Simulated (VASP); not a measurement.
# Nb (Fm-3m) in VASP: notebook

Nb is run at these levels: PBE; tasks: single point, relaxation of cell and atoms.

Everything below comes from runs of VASP 6.6.1. Logs are shortened: lines on timing, memory, paths and dates and some standing lists are left out, and cuts for length are marked.

**1. The cell of the first run**

The structure is cubic, space group Fm-3m (No. 225). Conventional cell: a = 3.331 Å, b = 3.331 Å, c = 3.331 Å, α = 90.00°, β = 90.00°, γ = 90.00°. Nb (site symmetry m-3m) has 12 Nb at 2.36 Å within 3.1 Å.

This isn't the form of Nb at room conditions, which is bcc.

**2. Single point, PBE**

The input, INCAR:

```
SYSTEM = Nb
  ALGO = Normal
  EDIFF = 1E-6
  ENCUT = 500
  GGA = PE
  GGA_COMPAT = .FALSE.
  ISIF = 2
  ISMEAR = -1
  LASPH = .TRUE.
  LCHARG = .FALSE.
  LREAL = .FALSE.
  LWAVE = .FALSE.
  NBANDS = 12
  NELM = 120
  PREC = Accurate
  SIGMA = 0.08
```

The input, KPOINTS:

```
k-points
0
G
  20 20 20
  0 0 0
```

The input, POSCAR:

```
Nb
1.0
    0.0000000000      1.6652928447      1.6652928447
    1.6652928447      0.0000000000      1.6652928447
    1.6652928447      1.6652928447      0.0000000000
Nb
1
Direct
    0.0000000000      0.0000000000      0.0000000000
```

Potentials or basis: VASP PAW PBE potentials, release 64 (Nb_sv).

The run is started by

```console
> cat potpaw_PBE.64/Nb_sv/POTCAR > POTCAR
> mpirun -np 1 vasp_std > vasp.out
```

OUTCAR:

```text
SYSTEM = Nb
   EDIFF = 1E-6
   ENCUT = 500
   GGA = PE
   ISIF = 2
   ISMEAR = -1
   LASPH = .TRUE.
   LREAL = .FALSE.
   NELM = 120
   PREC = Accurate

 ion  position               nearest neighbor table
   1  0.000  0.000  0.000-

  LATTYP: Found a face centered cubic cell.
 ALAT       =     3.3305856894

  Lattice vectors:

 A1 = (   0.0000000000,   1.6652928447,   1.6652928447)
 A2 = (   1.6652928447,   0.0000000000,   1.6652928447)
 A3 = (   1.6652928447,   1.6652928447,   0.0000000000)

Analysis of symmetry for initial positions (statically):
=====================================================================
 Subroutine PRICEL returns:
 Original cell was already a primitive cell.

 Routine SETGRP: Setting up the symmetry group for a
 face centered cubic supercell.

 Subroutine GETGRP returns: Found 48 space group operations
 (whereof 48 operations were pure point group operations)
 out of a pool of 48 trial point group operations.

The static configuration has the point symmetry O_h .

Analysis of symmetry for dynamics (positions and initial velocities):
=====================================================================
 Subroutine PRICEL returns:
 Original cell was already a primitive cell.

 Routine SETGRP: Setting up the symmetry group for a
 face centered cubic supercell.

 Subroutine GETGRP returns: Found 48 space group operations
 (whereof 48 operations were pure point group operations)
 out of a pool of 48 trial point group operations.

The dynamic configuration has the point symmetry O_h .

 Subroutine INISYM returns: Found 48 space group operations
 (whereof 48 operations are pure point group operations),
 and found     1 'primitive' translations

----------------------------------------------------------------------------------------

                                     Primitive cell

  volume of cell :       9.2364

  direct lattice vectors                    reciprocal lattice vectors
     0.000000000  1.665292845  1.665292845    -0.300247492  0.300247492  0.300247492
     1.665292845  0.000000000  1.665292845     0.300247492 -0.300247492  0.300247492
     1.665292845  1.665292845  0.000000000     0.300247492  0.300247492 -0.300247492

  length of vectors
     2.355079726  2.355079726  2.355079726     0.520043911  0.520043911  0.520043911

  position of ions in fractional coordinates (direct lattice)
     0.000000000  0.000000000  0.000000000

  ion indices of the primitive-cell ions
   primitive index   ion index
                 1           1

----------------------------------------------------------------------------------------

 KPOINTS: k-points

Automatic generation of k-mesh.
 Grid dimensions read from file:
 generate k-points for:   20   20   20

 Generating k-lattice:

  Cartesian coordinates                     Fractional coordinates (reciprocal lattice)
    -0.015012375  0.015012375  0.015012375     0.050000000  0.000000000  0.000000000
     0.015012375 -0.015012375  0.015012375     0.000000000  0.050000000  0.000000000
     0.015012375  0.015012375 -0.015012375     0.000000000  0.000000000  0.050000000

  Length of vectors
     0.026002196  0.026002196  0.026002196

  Shift w.r.t. Gamma in fractional coordinates (k-lattice)
     0.000000000  0.000000000  0.000000000

 Subroutine IBZKPT returns following result:
 ===========================================

 Found    256 irreducible k-points:

 Following reciprocal coordinates:
            Coordinates               Weight
  0.000000  0.000000  0.000000      1.000000
  0.050000  0.000000  0.000000      8.000000
  0.100000  0.000000  0.000000      8.000000
  0.150000  0.000000  0.000000      8.000000
  0.200000  0.000000  0.000000      8.000000
  0.250000  0.000000  0.000000      8.000000
[... 16 lines left out ...]
 -0.400000  0.050000  0.000000     24.000000
 -0.350000  0.050000  0.000000     24.000000
 [... further k-points ...]
   k-points           NKPTS =    256   k-points in BZ     NKDIM =    256   number of bands    NBANDS=     12
   number of dos      NEDOS =    301   number of ions     NIONS =      1
   total plane-waves  NPLWV =   5832
   dimension x,y,z NGX =    18 NGY =   18 NGZ =   18
   dimension x,y,z NGXF=    36 NGYF=   36 NGZF=   36
   ions per type =               1
   NGX,Y,Z   is equivalent  to a cutoff of  12.71, 12.71, 12.71 a.u.
   NGXF,Y,Z  is equivalent  to a cutoff of  25.41, 25.41, 25.41 a.u.
 SYSTEM =  Nb
   PREC   = accura    normal or accurate (medium, high low for compatibility)
   ISTART =      0    job   : 0-new  1-cont  2-samecut
   ICHARG =      2    charge: 1-file 2-atom 10-const
   ISPIN  =      1    spin polarized calculation?
   LNONCOLLINEAR =      F non collinear calculations
   LSORBIT =      F    spin-orbit coupling
   LASPH  =      T    aspherical Exc in radial PAW
   ENCUT  =  500.0 eV  36.75 Ry    6.06 a.u.   4.29  4.29  4.29*2*pi/ulx,y,z
   NELM   =    120;   NELMIN=  2; NELMDL= -5     # of ELM steps
   EDIFF  = 0.1E-05   stopping-criterion for ELM
   LREAL  =      F    real-space projection
   EDIFFG = 0.1E-04   stopping-criterion for IOM
   NSW    =      0    number of steps for IOM
   IBRION =     -1    ionic relax: 0-MD 1-quasi-New 2-CG
   NFREE  =      0    steps in history (QN), initial steepest desc. (CG)
   ISIF   =      2    stress and relaxation
   ISYM   =      2    0-nonsym 1-usesym 2-fastsym
   POTIM  = 0.5000    time-step for ionic-motion
   TEBEG  =    0.0;   TEEND  =   0.0 temperature during run
   PSTRESS=    0.0 pullay stress
   NELECT =      13.0000    total number of electrons
   NUPDOWN=      -1.0000    fix difference up-down
   EMIN   =  10.00;   EMAX   =-10.00  energy-range for DOS
   EFERMI =   0.00;   METHOD = LEGACY
   ISMEAR =    -1;   SIGMA  =   0.08  broadening in eV -4-tet -1-fermi 0-gaus
   EFERMI_NEDOS =   21; number of points for ismear=-14 and -15
   IALGO  =     38    algorithm
   IMIX   =      4    mixing-type and parameters
     AMIX     =   0.40;   BMIX     =  1.00
     AMIX_MAG =   1.60;   BMIX_MAG =  1.00
  volume/ion in A,a.u.               =       9.24        62.33
  Fermi-wavevector in a.u.,A,eV,Ry     =   1.834659  3.467003 45.796847  3.365973
  Thomas-Fermi vector in A             =   2.888229
   LORBIT       =      0    0 simple, 1 ext, 2 COOP (PROOUT), +10 PAW based schemes
   GGA     = PE    functional components
   LHFCALC =     F    Hartree Fock is set to
   AEXX    =    0.0000 exact exchange contribution
   IVDW    =     0    specifies the selected vdW correction
   LEPSILON=     F    determine dielectric tensor
   LRPA    =     F    only Hartree local field effects (RPA)
 non-spin polarized calculation
  energy-cutoff  :      500.00
  volume of cell :        9.24
 maximum number of plane-waves:       259
 NGX is ok and might be reduce to    18

 number of electron      13.0000001 magnetization

 Free energy of the ion-electron system (eV)
  ---------------------------------------------------
  ext. energy  EPLUGINS =         0.00000000
  ---------------------------------------------------
  free energy    TOTEN  =        -3.13941633 eV

  energy without entropy =       -3.12361034  energy(sigma->0) =       -3.13151333

 E-fermi :  24.2809     XC(G=0): -16.3887

 val. band max:       24.2760292231   @ k =   0.3500   0.1500   0.0000
 cond. band min:      24.3054621724   @ k =   0.2500   0.1000   0.0500
 fundamental gap:      0.0294329493
 Fermi energy:        24.2809383754

 k-point     1 :       0.0000    0.0000    0.0000
  band No.  band energies     occupation
      1     -32.6406      2.00000
      2      -3.4322      2.00000
      3      -3.4322      2.00000
      4      -3.4322      2.00000
      5      19.3840      2.00000
      6      22.8172      2.00000
      7      22.8172      2.00000
      8      22.8172      2.00000
      9      29.2351      0.00000
     10      29.2351      0.00000
     11      35.5392      0.00000
     12      44.3143      0.00000

 k-point     2 :       0.0500    0.0000    0.0000
  band No.  band energies     occupation
      1     -32.5923      2.00000
      2      -3.6716      2.00000
      3      -3.4590      2.00000
      4      -3.4590      2.00000
      5      19.6105      2.00000
      6      22.6497      2.00000
      7      22.9224      2.00000
      8      22.9224      2.00000
      9      29.0735      0.00000
     10      29.0735      0.00000
     11      36.0073      0.00000
     12      43.7044      0.00000

 k-point     3 :       0.1000    0.0000    0.0000
  band No.  band energies     occupation
      1     -32.4499      2.00000
      2      -4.3442      2.00000
      3      -3.5357      2.00000
      4      -3.5357      2.00000
      5      20.0997      2.00000
      6      22.3907      2.00000
      7      23.2047      2.00000
      8      23.2047      2.00000
      9      28.6870      0.00000
     10      28.6870      0.00000
     11      37.2384      0.00000
     12      42.4904      0.00000

 k-point     4 :       0.1500    0.0000    0.0000
  band No.  band energies     occupation
      1     -32.2212      2.00000
      2      -5.3369      2.00000
      3      -3.6529      2.00000
      4      -3.6529      2.00000
      5      20.1530      2.00000
      6      22.8272      2.00000
      7      23.5453      1.99980
      8      23.5453      1.99980
      9      28.3288      0.00000
     10      28.3288      0.00000
     11      38.5092      0.00000
     12      41.8045      0.00000

 k-point     5 :       0.2000    0.0000    0.0000
  band No.  band energies     occupation
      1     -31.9200      2.00000
      2      -6.5150      2.00000
      3      -3.7965      2.00000
      4      -3.7965      2.00000
      5      19.6090      2.00000
      6      23.7278      1.99801
      7      23.7278      1.99801
      8      24.1438      1.69471
      9      28.3316      0.00000
     10      28.3316      0.00000
     11      38.3132      0.00000
     12      43.2171      0.00000
[... 228 lines left out ...]
      1     -30.2254      2.00000
      2     -11.4267      2.00000
      3      -4.5817      2.00000
      4      -4.4735      2.00000
      5      17.3786      2.00000
      6      21.8830      2.00000
      7      22.3878      2.00000
      8      30.6556      0.00000
      9      34.2525      0.00000
     10      34.3892      0.00000
     11      38.1460      0.00000
     12      47.4626      0.00000

 k-point    22 :      -0.4500    0.0500    0.0000
  band No.  band energies     occupation
      1     -30.2498      2.00000
      2     -11.3669      2.00000
      3      -4.6169      2.00000
      4      -4.4237      2.00000
      5      17.4079      2.00000
      6      21.9581      2.00000
      7      22.3601      2.00000
      8      30.6294      0.00000
      9      33.7689      0.00000
     10      34.5145      0.00000
     11      38.0770      0.00000
     12      47.3601      0.00000

 k-point    23 :      -0.4000    0.0500    0.0000
  band No.  band energies     occupation
      1     -30.4133      2.00000
      2     -10.9602      2.00000
      3      -4.6037      2.00000
      4      -4.3326      2.00000
      5      17.5813      2.00000
      6      22.1892      2.00000
      7      22.4867      2.00000
      8      30.0506      0.00000
      9      32.5052      0.00000
     10      34.2285      0.00000
     11      37.4088      0.00000
     12      48.4938      0.00000

 k-point    24 :      -0.3500    0.0500    0.0000
  band No.  band energies     occupation
      1     -30.6884      2.00000
      2     -10.2450      2.00000
      3      -4.5426      2.00000
      4      -4.2074      2.00000
      5      17.8959      2.00000
      6      22.5516      2.00000
      7      22.7554      2.00000
      8      28.9367      0.00000
      9      30.9898      0.00000
     10      33.4029      0.00000
     11      36.8841      0.00000
     12      50.4845      0.00000

 [... further k-points ...]

------------------------ aborting loop because EDIFF is reached ----------------------------------------

  FORCE on cell =-STRESS in cart. coord.  units (eV):
  Direction    XX          YY          ZZ          XY          YZ          ZX
  --------------------------------------------------------------------------------------
  -------------------------------------------------------------------------------------
  Total       22.5627944     22.5627944     22.5627944      0.0000000      0.0000000     -0.0000000
  in kB     3913.8269936   3913.8269936   3913.8269936      0.0000000      0.0000000     -0.0000000
  external PRESSURE =    3913.8269936 kB  Pullay stress =       0.0000000 kB

 VOLUME and BASIS-vectors are now :
 -----------------------------------------------------------------------------
  energy-cutoff  :      500.00
  volume of cell :        9.24
      direct lattice vectors                 reciprocal lattice vectors
     0.000000000  1.665292845  1.665292845    -0.300247492  0.300247492  0.300247492
     1.665292845  0.000000000  1.665292845     0.300247492 -0.300247492  0.300247492
     1.665292845  1.665292845  0.000000000     0.300247492  0.300247492 -0.300247492

 POSITION                                       TOTAL-FORCE (eV/Angst)
 -----------------------------------------------------------------------------------
      0.00000      0.00000      0.00000         0.000000      0.000000      0.000000
 -----------------------------------------------------------------------------------
    total drift:                                0.000000     -0.000000     -0.000000

  FREE ENERGIE OF THE ION-ELECTRON SYSTEM (eV)
  ---------------------------------------------------
  free  energy   TOTEN  =        -3.1394163260 eV

  energy  without entropy=       -3.1236103364  energy(sigma->0) =       -3.13151333
```

Run time: 29 s. Hardware: 1 thread of Intel Xeon 8481C, shared host; peak memory 0.14 GiB.

What came out:

- Free energy: -3.1394 eV
- Pressure: 391.4 GPa
- Band gap on the k mesh: zero (an odd number of electrons rules out a gap without spin polarisation)

Caveat: the cell stands under pressure.

(Part 1 of 2 ends here.)

The gap in the log of VASP goes by the Fermi energy; the results here count the filled bands.